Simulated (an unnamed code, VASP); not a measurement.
Si: VASP beside the unnamed code

```
CELL_PARAMETERS angstrom
4.01500 0.00000 0.00000
-2.00750 3.47709 0.00000
0.00000 0.00000 28.00000
ATOMIC_POSITIONS crystal
Si 0.33333 0.66667 0.51020
Si 0.66667 0.33333 0.48980
```

Alike in both runs: task single point; functional LDA; k mesh 15 × 15 × 1; occupations gaussian, width 0.1 eV; no spin polarisation.

```csv
,VASP,unnamed code
version,VASP 6.6.1,unnamed code
potentials or method,"VASP PAW LDA potentials, release 64 (Si), cutoff 520 eV","scalar-relativistic, plane waves, PAW"
valence electrons in the cell,8,8
```

The unnamed code gave:

```
gap on the k mesh at the Fermi level (eV) : none
rms of the force components (eV/Å)        : 0.322
```

Question: What did VASP give for the same quantities?

Answer: gap on the k mesh at the Fermi level (eV): none; rms of the force components (eV/Å): 0.323.

LDA's correlation is that of Perdew and Zunger in VASP and of Perdew and Wang (1992) in the unnamed code. Atom by atom the forces differ by 0.002 eV/Å (rms over components). A gap of «none» marks a metal or a gap that the smearing closes.

Cost of the runs:

|  | VASP | unnamed code |
| --- | --- | --- |
| wall time | not given | 5.8 s |
| run on | 1 core | 1 thread |
| processor | Intel Xeon 6975P-C | Arm Neoverse V1 |
| launch command | `mpirun -np 1 vasp_std > vasp.out` | `dft run input.yaml --threads 1 --pin off --max-ram 3072MiB --backend cpu --events-out ev --progress --plain --runs-dir out` |

Each time is that of a single run on a shared host, so it is rough. A time includes anything else that the run computed. The unnamed code was a development build. These times show the scale of the cost.
